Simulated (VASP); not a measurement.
# Rh (Fm-3m) in VASP: notebook

Rh is run at these levels: PBEsol; tasks: single point, relaxation of cell and atoms.

Everything below comes from runs of VASP 6.6.1. Logs are shortened: lines on timing, memory, paths and dates and some standing lists are left out, and cuts for length are marked.

## (1) The cell of the first run

It takes space group Fm-3m (No. 225, cubic). Conventional cell: a = 3.849 Å, b = 3.849 Å, c = 3.849 Å, α = 90.00°, β = 90.00°, γ = 90.00°. Within 3.6 Å of Rh (site symmetry m-3m) lie 12 Rh at 2.72 Å.

## (2) Single point, PBEsol

Input file INCAR:

```
SYSTEM = Rh
PREC = Accurate ; ENCUT = 520
EDIFF = 1E-6 ; ISMEAR = 0
SIGMA = 0.1 ; LREAL = .FALSE.
LASPH = .TRUE. ; NELM = 80
ALGO = Normal ; ISIF = 2
LWAVE = .FALSE. ; LCHARG = .FALSE.
GGA = PS ; NBANDS = 14
```

Input file KPOINTS:

```
regular mesh
0
G
  8 8 8
  0 0 0
```

Input file POSCAR:

```
Rh
1.0
    0.0000000000      1.9242950730      1.9242950730
    1.9242950730      0.0000000000      1.9242950730
    1.9242950730      1.9242950730      0.0000000000
Rh
1
Direct
    0.0000000000      0.0000000000      0.0000000000
```

Potentials or basis: VASP PAW PBE potentials, release 64 (Rh_pv).

On the command line:

```
$ cat potpaw_PBE.64/Rh_pv/POTCAR > POTCAR
$ mpirun -np 1 vasp_std > vasp.out
```

OUTCAR:

```text
SYSTEM = Rh
   PREC = Accurate
   ENCUT = 520
   EDIFF = 1E-6
   ISMEAR = 0
   LREAL = .FALSE.
   LASPH = .TRUE.
   NELM = 80
   ISIF = 2
   GGA = PS

 ion  position               nearest neighbor table
   1  0.000  0.000  0.000-

  LATTYP: Found a face centered cubic cell.
 ALAT       =     3.8485901460

  Lattice vectors:

 A1 = (   0.0000000000,   1.9242950730,   1.9242950730)
 A2 = (   1.9242950730,   0.0000000000,   1.9242950730)
 A3 = (   1.9242950730,   1.9242950730,   0.0000000000)

Analysis of symmetry for initial positions (statically):
=====================================================================
 Subroutine PRICEL returns:
 Original cell was already a primitive cell.

 Routine SETGRP: Setting up the symmetry group for a
 face centered cubic supercell.

 Subroutine GETGRP returns: Found 48 space group operations
 (whereof 48 operations were pure point group operations)
 out of a pool of 48 trial point group operations.

The static configuration has the point symmetry O_h .

Analysis of symmetry for dynamics (positions and initial velocities):
=====================================================================
 Subroutine PRICEL returns:
 Original cell was already a primitive cell.

 Routine SETGRP: Setting up the symmetry group for a
 face centered cubic supercell.

 Subroutine GETGRP returns: Found 48 space group operations
 (whereof 48 operations were pure point group operations)
 out of a pool of 48 trial point group operations.

The dynamic configuration has the point symmetry O_h .

 Subroutine INISYM returns: Found 48 space group operations
 (whereof 48 operations are pure point group operations),
 and found     1 'primitive' translations

----------------------------------------------------------------------------------------

                                     Primitive cell

  volume of cell :      14.2510

  direct lattice vectors                    reciprocal lattice vectors
     0.000000000  1.924295073  1.924295073    -0.259835410  0.259835410  0.259835410
     1.924295073  0.000000000  1.924295073     0.259835410 -0.259835410  0.259835410
     1.924295073  1.924295073  0.000000000     0.259835410  0.259835410 -0.259835410

  length of vectors
     2.721364190  2.721364190  2.721364190     0.450048132  0.450048132  0.450048132

  position of ions in fractional coordinates (direct lattice)
     0.000000000  0.000000000  0.000000000

  ion indices of the primitive-cell ions
   primitive index   ion index
                 1           1

----------------------------------------------------------------------------------------

 KPOINTS: regular mesh

Automatic generation of k-mesh.
 Grid dimensions read from file:
 generate k-points for:    8    8    8

 Generating k-lattice:

  Cartesian coordinates                     Fractional coordinates (reciprocal lattice)
    -0.032479426  0.032479426  0.032479426     0.125000000  0.000000000  0.000000000
     0.032479426 -0.032479426  0.032479426     0.000000000  0.125000000  0.000000000
     0.032479426  0.032479426 -0.032479426     0.000000000  0.000000000  0.125000000

  Length of vectors
     0.056256017  0.056256017  0.056256017

  Shift w.r.t. Gamma in fractional coordinates (k-lattice)
     0.000000000  0.000000000  0.000000000

 Subroutine IBZKPT returns following result:
 ===========================================

 Found     29 irreducible k-points:

 Following reciprocal coordinates:
            Coordinates               Weight
  0.000000  0.000000  0.000000      1.000000
  0.125000  0.000000  0.000000      8.000000
  0.250000  0.000000  0.000000      8.000000
  0.375000  0.000000  0.000000      8.000000
  0.500000  0.000000  0.000000      4.000000
  0.125000  0.125000  0.000000      6.000000
[... 16 lines left out ...]
  0.500000  0.250000  0.125000     48.000000
 -0.375000  0.250000  0.125000     24.000000
 [... further k-points ...]
   k-points           NKPTS =     29   k-points in BZ     NKDIM =     29   number of bands    NBANDS=     14
   number of dos      NEDOS =    301   number of ions     NIONS =      1
   total plane-waves  NPLWV =   8000
   dimension x,y,z NGX =    20 NGY =   20 NGZ =   20
   dimension x,y,z NGXF=    40 NGYF=   40 NGZF=   40
   ions per type =               1
   NGX,Y,Z   is equivalent  to a cutoff of  12.22, 12.22, 12.22 a.u.
   NGXF,Y,Z  is equivalent  to a cutoff of  24.44, 24.44, 24.44 a.u.
 SYSTEM =  Rh
   PREC   = accura    normal or accurate (medium, high low for compatibility)
   ISTART =      0    job   : 0-new  1-cont  2-samecut
   ICHARG =      2    charge: 1-file 2-atom 10-const
   ISPIN  =      1    spin polarized calculation?
   LNONCOLLINEAR =      F non collinear calculations
   LSORBIT =      F    spin-orbit coupling
   LASPH  =      T    aspherical Exc in radial PAW
   ENCUT  =  520.0 eV  38.22 Ry    6.18 a.u.   5.06  5.06  5.06*2*pi/ulx,y,z
   NELM   =     80;   NELMIN=  2; NELMDL= -5     # of ELM steps
   EDIFF  = 0.1E-05   stopping-criterion for ELM
   LREAL  =      F    real-space projection
   EDIFFG = 0.1E-04   stopping-criterion for IOM
   NSW    =      0    number of steps for IOM
   IBRION =     -1    ionic relax: 0-MD 1-quasi-New 2-CG
   NFREE  =      0    steps in history (QN), initial steepest desc. (CG)
   ISIF   =      2    stress and relaxation
   ISYM   =      2    0-nonsym 1-usesym 2-fastsym
   POTIM  = 0.5000    time-step for ionic-motion
   TEBEG  =    0.0;   TEEND  =   0.0 temperature during run
   PSTRESS=    0.0 pullay stress
   NELECT =      15.0000    total number of electrons
   NUPDOWN=      -1.0000    fix difference up-down
   EMIN   =  10.00;   EMAX   =-10.00  energy-range for DOS
   EFERMI =   0.00;   METHOD = LEGACY
   ISMEAR =     0;   SIGMA  =   0.10  broadening in eV -4-tet -1-fermi 0-gaus
   EFERMI_NEDOS =   21; number of points for ismear=-14 and -15
   IALGO  =     38    algorithm
   IMIX   =      4    mixing-type and parameters
     AMIX     =   0.40;   BMIX     =  1.00
     AMIX_MAG =   1.60;   BMIX_MAG =  1.00
  volume/ion in A,a.u.               =      14.25        96.17
  Fermi-wavevector in a.u.,A,eV,Ry     =   1.665291  3.146945 37.731617  2.773196
  Thomas-Fermi vector in A             =   2.751687
   LORBIT       =      0    0 simple, 1 ext, 2 COOP (PROOUT), +10 PAW based schemes
   GGA     = PS    functional components
   LHFCALC =     F    Hartree Fock is set to
   AEXX    =    0.0000 exact exchange contribution
   IVDW    =     0    specifies the selected vdW correction
   LEPSILON=     F    determine dielectric tensor
   LRPA    =     F    only Hartree local field effects (RPA)
 non-spin polarized calculation
 Gauss-broadening in eV      SIGMA  =   0.10
  energy-cutoff  :      520.00
  volume of cell :       14.25
 maximum number of plane-waves:       392
   NGX = 11   NGY = 11   NGZ = 11

 number of electron      14.9999999 magnetization

 Free energy of the ion-electron system (eV)
  ---------------------------------------------------
  ext. energy  EPLUGINS =         0.00000000
  ---------------------------------------------------
  free energy    TOTEN  =        -8.07609293 eV

  energy without entropy =       -8.06526597  energy(sigma->0) =       -8.07067945

 E-fermi :  11.1421     XC(G=0): -13.9838

 val. band max:       11.1168393846   @ k =  -0.3750   0.2500   0.0000
 cond. band min:      11.2070194746   @ k =   0.3750   0.0000   0.0000
 fundamental gap:      0.0901800900
 Fermi energy:        11.1420533842

 k-point     1 :       0.0000    0.0000    0.0000
  band No.  band energies     occupation
      1     -35.1323      2.00000
      2     -35.1323      2.00000
      3     -35.1323      2.00000
      4       3.3178      2.00000
      5       8.1955      2.00000
      6       8.1955      2.00000
      7       8.1955      2.00000
      8      10.2039      2.00000
      9      10.2039      2.00000
     10      27.0518      0.00000
     11      31.6441      0.00000
     12      32.3112      0.00000
     13      32.3112      0.00000
     14      32.3112      0.00000

 k-point     2 :       0.1250    0.0000    0.0000
  band No.  band energies     occupation
      1     -35.2303      2.00000
      2     -35.1456      2.00000
      3     -35.1456      2.00000
      4       3.9028      2.00000
      5       7.9721      2.00000
      6       8.4009      2.00000
      7       8.4009      2.00000
      8      10.1106      2.00000
      9      10.1106      2.00000
     10      27.8037      0.00000
     11      29.7673      0.00000
     12      31.6475      0.00000
     13      33.1479      0.00000
     14      33.1479      0.00000

 k-point     3 :       0.2500    0.0000    0.0000
  band No.  band energies     occupation
      1     -35.4631      2.00000
      2     -35.1778      2.00000
      3     -35.1778      2.00000
      4       5.0970      2.00000
      5       8.0411      2.00000
      6       8.5471      2.00000
      7       8.5471      2.00000
      8      10.3554      2.00000
      9      10.3554      2.00000
     10      25.8862      0.00000
     11      28.5002      0.00000
     12      31.6460      0.00000
     13      35.0152      0.00000
     14      35.0152      0.00000

 k-point     4 :       0.3750    0.0000    0.0000
  band No.  band energies     occupation
      1     -35.6905      2.00000
      2     -35.2098      2.00000
      3     -35.2098      2.00000
      4       5.3469      2.00000
      5       8.2857      2.00000
      6       8.2857      2.00000
      7      10.0107      2.00000
      8      11.2070      0.35822
      9      11.2070      0.35822
     10      21.8003      0.00000
     11      27.2087      0.00000
     12      31.6465      0.00000
     13      33.2647      0.00000
     14      33.2647      0.00000

 k-point     5 :       0.5000    0.0000    0.0000
  band No.  band energies     occupation
      1     -35.7832      2.00000
      2     -35.2230      2.00000
      3     -35.2230      2.00000
      4       5.2449      2.00000
      5       8.1367      2.00000
      6       8.1367      2.00000
      7      11.6740      0.00000
      8      11.6740      0.00000
      9      11.8031      0.00000
     10      19.3473      0.00000
     11      26.5474      0.00000
[... 276 lines left out ...]
 k-point    22 :       0.3750    0.2500    0.1250
  band No.  band energies     occupation
      1     -35.5195      2.00000
      2     -35.2986      2.00000
      3     -35.2189      2.00000
      4       6.1842      2.00000
      5       6.9353      2.00000
      6       8.2142      2.00000
      7       9.7363      2.00000
      8       9.9366      2.00000
      9      11.8848      0.00000
     10      26.3355      0.00000
     11      27.5721      0.00000
     12      30.3962      0.00000
     13      31.6511      0.00000
     14      32.5810      0.00000

 k-point    23 :       0.5000    0.2500    0.1250
  band No.  band energies     occupation
      1     -35.6423      2.00000
      2     -35.3709      2.00000
      3     -35.2571      2.00000
      4       6.3927      2.00000
      5       7.4190      2.00000
      6       7.8900      2.00000
      7       9.5027      2.00000
      8      11.0094      1.93936
      9      14.1024      0.00000
     10      22.3563      0.00000
     11      26.5948      0.00000
     12      28.4904      0.00000
     13      31.6484      0.00000
     14      33.0778      0.00000

 k-point    24 :      -0.3750    0.2500    0.1250
  band No.  band energies     occupation
      1     -35.6951      2.00000
      2     -35.3936      2.00000
      3     -35.2778      2.00000
      4       6.3288      2.00000
      5       7.1948      2.00000
      6       8.5725      2.00000
      7       9.2337      2.00000
      8      11.4879      0.00000
      9      16.3367      0.00000
     10      19.1858      0.00000
     11      26.8774      0.00000
     12      27.4737      0.00000
     13      31.6497      0.00000
     14      31.9195      0.00000

 [... further k-points ...]
[... 5 lines left out ...]
  --------------------------------------------------------------------------------------
  -------------------------------------------------------------------------------------
  Total       -1.1668642     -1.1668642     -1.1668642      0.0000000      0.0000000     -0.0000000
  in kB     -131.1855145   -131.1855145   -131.1855145      0.0000000      0.0000000     -0.0000000
  external PRESSURE =    -131.1855145 kB  Pullay stress =       0.0000000 kB

 VOLUME and BASIS-vectors are now :
 -----------------------------------------------------------------------------
  energy-cutoff  :      520.00
  volume of cell :       14.25
      direct lattice vectors                 reciprocal lattice vectors
     0.000000000  1.924295073  1.924295073    -0.259835410  0.259835410  0.259835410
     1.924295073  0.000000000  1.924295073     0.259835410 -0.259835410  0.259835410
     1.924295073  1.924295073  0.000000000     0.259835410  0.259835410 -0.259835410

 POSITION                                       TOTAL-FORCE (eV/Angst)
 -----------------------------------------------------------------------------------
      0.00000      0.00000      0.00000        -0.000000      0.000000     -0.000000
 -----------------------------------------------------------------------------------
    total drift:                                0.000000      0.000000      0.000000

  FREE ENERGIE OF THE ION-ELECTRON SYSTEM (eV)
  ---------------------------------------------------
  free  energy   TOTEN  =        -8.0760929312 eV

  energy  without entropy=       -8.0652659741  energy(sigma->0) =       -8.07067945
```

It took 7.3 s on 1 thread of Intel Xeon 8259CL, shared host; peak memory 0.12 GiB.

What came out:

```yaml
Free_energy: -8.0761 eV
Pressure: -13.1 GPa
```

Caveat: the PAW data sets were made with another functional, which shifts forces and pressure a little.

## (3) Single point, PBEsol

This run uses another cell than the first one, of 13.54 Å³/atom, 0.950 times its volume.

Input file INCAR:

```
SYSTEM = Rh
PREC = Accurate ; ENCUT = 520
EDIFF = 1E-7 ; ISMEAR = 0
SIGMA = 0.1 ; LREAL = .False.
LASPH = .True. ; NELM = 80
ALGO = Normal ; ISIF = 2
LWAVE = .False. ; LCHARG = .True.
GGA = PS ; LELF = .True.
LVHAR = .True. ; NBANDS = 14
```

Input file KPOINTS:

```
regular mesh
0
Gamma
  8 8 8
  0 0 0
```

Input file POSCAR:

```
Rh
1.0
    0.0000000000      1.8915455545      1.8915455545
    1.8915455545      0.0000000000      1.8915455545
    1.8915455545      1.8915455545      0.0000000000
Rh
1
Direct
    0.0000000000      0.0000000000      0.0000000000
```

Potentials or basis: VASP PAW PBE potentials, release 64 (Rh_pv).

On the command line:

```
$ cat potpaw_PBE.64/Rh_pv/POTCAR > POTCAR
$ mpirun -np 1 vasp_std > vasp.out
```

Run time: 7.8 s. Hardware: 1 thread of Intel Xeon 8259CL, shared host; peak memory 0.12 GiB.

The run converged. Its results:

| Quantity | Value |
| --- | --- |
| Free energy | -8.1061 eV |
| Pressure | 0.1 GPa |

Levels at points of the mesh, in eV from the Fermi level:
```csv
k point,band 4,band 5,band 6,band 7,band 8,band 9,band 10,band 11
"(0.00, 0.00, 0.00)",-8.21,-3.19,-3.19,-3.19,-1.01,-1.01,15.87,20.36
"(0.50, 0.00, 0.00)",-6.33,-3.26,-3.26,0.59,0.59,0.60,8.73,15.39
"(0.50, 0.50, 0.00)",-6.52,-6.15,0.57,1.01,1.01,3.16,12.41,13.29
```

Caveat: the PAW data sets were made with another functional, which shifts forces and pressure a little.

## (4) Relaxation of cell and atoms, PBEsol

Input file INCAR:

```
PREC     = Accurate       # precision mode
ENCUT    = 600            # plane-wave cutoff, eV
EDIFF    = 1E-6           # SCF threshold, eV
ISMEAR   = 0              # smearing method
SIGMA    = 0.1            # smearing width, eV
LREAL    = False          # projectors in reciprocal space
LASPH    = True           # aspherical terms in the spheres
NELM     = 80             # most SCF steps
ALGO     = Fast           # electronic algorithm
ISIF     = 3              # what is computed and relaxed
LWAVE    = False          # write WAVECAR
LCHARG   = False          # write CHGCAR
GGA      = PS             # functional
IBRION   = 2              # ionic algorithm
NSW      = 80             # ionic steps
EDIFFG   = -0.05          # ionic threshold
```

Input file KPOINTS:

```
Automatic mesh
0
Gamma
  8 8 8
```

Input file POSCAR:

```
Rh
1.0
    0.0000000000      1.9242950730      1.9242950730
    1.9242950730      0.0000000000      1.9242950730
    1.9242950730      1.9242950730      0.0000000000
Rh
1
Direct
    0.0000000000      0.0000000000      0.0000000000
```

On the command line:

```
$ cat potpaw_PBE.64/Rh_pv/POTCAR > POTCAR
$ mpirun -np 1 vasp_std > vasp.out
```

Run time: 35 s. Hardware: 1 thread of Intel Xeon 8259CL, shared host; peak memory 0.14 GiB.

The run converged. Its results:

| Item | Value |
| --- | --- |
| Free energy | -8.1075 eV |
| Relaxed volume | 13.54 Å³/atom |
| Relaxed cell | a = 2.676 Å, b = 2.676 Å, c = 2.676 Å, α = 60.00°, β = 60.00°, γ = 60.00° |
| Space group after relaxing (to 0.05 Å) | Fm-3m (No. 225) |
| Energy gained by relaxing | 31.0 meV/atom |
| Ionic steps | 4 |
| Pressure after relaxing | -0.2 GPa |

The path:
```csv
step,energy change (eV),largest force (eV/Å),pressure (GPa),volume (Å³)
1,0.0000,0.0000,-13.07,14.25
2,0.1779,0.0000,48.55,11.98
3,-0.0310,0.0000,-0.71,13.57
4,-0.0310,0.0000,-0.17,13.54
```

Final structure:
```
Rh
1.0
     0.00000    1.89195    1.89195
     1.89195    0.00000    1.89195
     1.89195    1.89195    0.00000
Rh
1
Direct
  0.00000 0.00000 0.00000
```

Levels at points of the mesh, in eV from the Fermi level:
```tsv
k point	band 5	band 6	band 7	band 8	band 9	band 10
(0.00, 0.00, 0.00)	-3.19	-3.19	-3.19	-1.01	-1.01	15.87
(0.50, 0.00, 0.00)	-3.26	-3.26	0.58	0.58	0.60	8.72
(0.50, 0.50, 0.00)	-6.14	0.57	1.01	1.01	3.16	12.40
```

Caveat: the PAW data sets were made with another functional, which shifts forces and pressure a little.

## (5) Overview

| task | cell | cutoff (eV) | gap on the mesh (eV) | pressure (GPa) |
| --- | --- | --- | --- | --- |
| single point | a = 2.721 Å, angles 60.0°, 1 atom | 520 | none | -13.1 |
| single point | a = 2.675 Å, angles 60.0°, 1 atom | 520 | none | 0.1 |
| relaxation of cell and atoms | relaxed from a = 2.721 Å, angles 60.0°, 1 atom | 600 | none | -0.2 |

Alike in all rows: level PBEsol; potentials or basis VASP PAW PBE potentials, release 64 (Rh_pv); no spin polarisation; k mesh 8 × 8 × 8; smearing gaussian 0.1 eV.

Caveats: the PAW data sets were made with another functional, which shifts forces and pressure a little.

Total energies depend on the potentials used, so only differences within one code and one set of settings carry meaning.
